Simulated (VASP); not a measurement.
A run of VASP 6.6.1 is set up as follows.

File INCAR:

```
SYSTEM = Pb
ALGO = Normal
EDIFF = 1E-6
ENCUT = 500
GGA = PS
GGA_COMPAT = .False.
ISIF = 2
ISMEAR = -1
LASPH = .True.
LCHARG = .False.
LREAL = .False.
LWAVE = .False.
NBANDS = 13
NELM = 120
PREC = Accurate
SIGMA = 0.05
```

KPOINTS

```
k-points
0
Gamma
  8 8 8
  0 0 0
```

File POSCAR:

```
Pb
1.0
    0.0000000000      2.4750200000      2.4750200000
    2.4750200000      0.0000000000      2.4750200000
    2.4750200000      2.4750200000      0.0000000000
Pb
1
Direct
    0.0000000000      0.0000000000      0.0000000000
```

Potentials or basis: VASP PAW PBE potentials, release 64 (Pb_d).

Run with:

```bash
$ cat potpaw_PBE.64/Pb_d/POTCAR > POTCAR
$ mpirun -np 1 vasp_std > vasp.out
```

(1) Predict the band gap on the k mesh.

(2) Predict the pressure.

## Answers

(1) zero (bands 7 and 8 overlap by 8.80 eV).

(2) -0.4 GPa.

Caveat: the PAW data sets were made with another functional, which shifts forces and pressure a little; spin-orbit coupling is left out, which moves the levels of the heavy elements.

The PBEsol single point behind this took 19 s of wall time on one MPI rank of Intel Xeon 8259CL. The host was shared with other jobs, which can slow a run.
